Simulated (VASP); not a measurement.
Write the native input for VASP 6.6.1 that does the following.

```
Task                   : single point
Functional             : PBE
Potentials or basis    : VASP PAW PBE potentials, release 64 (Ra_sv, Ge_d)
Cutoff                 : 520 eV
k mesh                 : 8 × 8 × 8
Occupations            : gaussian, width 0.05 eV
Spin                   : no spin polarisation
Dipole correction      : no
Further INCAR settings : ALGO = Fast; EDIFF = 1e-06; NBANDS = 24
```

The structure of Ra2Ge lies in POSCAR:

```
Ra2Ge
1.0
    0.0000000000      4.1517629322      4.1517629322
    4.1517629322      0.0000000000      4.1517629322
    4.1517629322      4.1517629322      0.0000000000
Ra Ge
2 1
Direct
    0.2500000000      0.2500000000      0.2500000000
    0.7500000000      0.7500000000      0.7500000000
    0.0000000000      0.0000000000      0.0000000000
```

The input as run:

INCAR

```
PREC = Accurate
ENCUT = 520
EDIFF = 1E-6
ISMEAR = 0
SIGMA = 0.05
LREAL = False
LASPH = True
NELM = 100
ALGO = Fast
ISIF = 2
LWAVE = False
LCHARG = False
GGA = PE
NBANDS = 24
```

KPOINTS

```
Automatic mesh
0
Gamma
  8 8 8
```

Potentials or basis: VASP PAW PBE potentials, release 64 (Ra_sv, Ge_d).

The run is started by

```bash
$ cat potpaw_PBE.64/Ra_sv/POTCAR potpaw_PBE.64/Ge_d/POTCAR > POTCAR
$ mpirun -np 1 vasp_std > vasp.out
```

Results of the run:

| Property | Result |
| --- | --- |
| Pressure | -0.2 GPa |
| Band gap on the k mesh | zero (bands 17 and 18 overlap by 0.56 eV) |

Caveat: spin-orbit coupling is left out, which moves the levels of the heavy elements.

Wall time 2.1 min on 1 thread of Intel(R) Xeon(R) 6975P-C (Granite Rapids), with other jobs on the host, peak memory 0.4 GiB.
